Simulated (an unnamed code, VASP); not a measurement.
## Two plane-wave programs on Sr3Re

```xyz
4
Lattice="5.0547 0.0000 0.0000 0.0000 5.0547 0.0000 0.0000 0.0000 5.0547" Properties=species:S:1:pos:R:3 pbc="T T T"
Sr    0.0000    2.5273    2.5273
Sr    2.5273    0.0000    2.5273
Sr    2.5273    2.5273    0.0000
Re    0.0000    0.0000    0.0000
```

Alike in both runs: functional PBE; k mesh 4 × 4 × 4; occupations gaussian, width 0.1 eV; no spin polarisation.

The unnamed code relaxed the structure, and its values are those at the end. VASP's run is a single point on that final structure, the one shown.

|  | VASP | unnamed code |
| --- | --- | --- |
| version | VASP 6.6.1 | unnamed code |
| potentials or method | VASP PAW PBE potentials, release 64 (Sr_sv, Re) | scalar-relativistic, plane waves, PAW |
| plane-wave cutoff (eV) | 520 | 420 |
| valence electrons in the cell | 37 | 45 |

|  | VASP | unnamed code | unnamed code less VASP |
| --- | --- | --- | --- |
| gap on the k mesh at the Fermi level (eV) | none | none | - |
| pressure (GPa) | 0.2 | 0.2 | -0.08 |

A gap of «none» marks a metal or a gap that the smearing closes. VASP's potentials hold 37 valence electrons a cell and the unnamed code's 45, so a difference there can come from the potentials and not from the codes.

Spin-orbit coupling is off throughout.

How long it took:

- unnamed code: 7.6 s of wall time on 1 thread of an Arm Neoverse V2, started by `dft run input.yaml --threads 1 --pin off --max-ram 2560MiB --backend cpu --events-out ev --progress --plain --runs-dir out`.

Each time is that of a single run on a shared host, so it is rough. The unnamed code's time covers its whole relaxation, of 4 steps. The unnamed code was a development build.
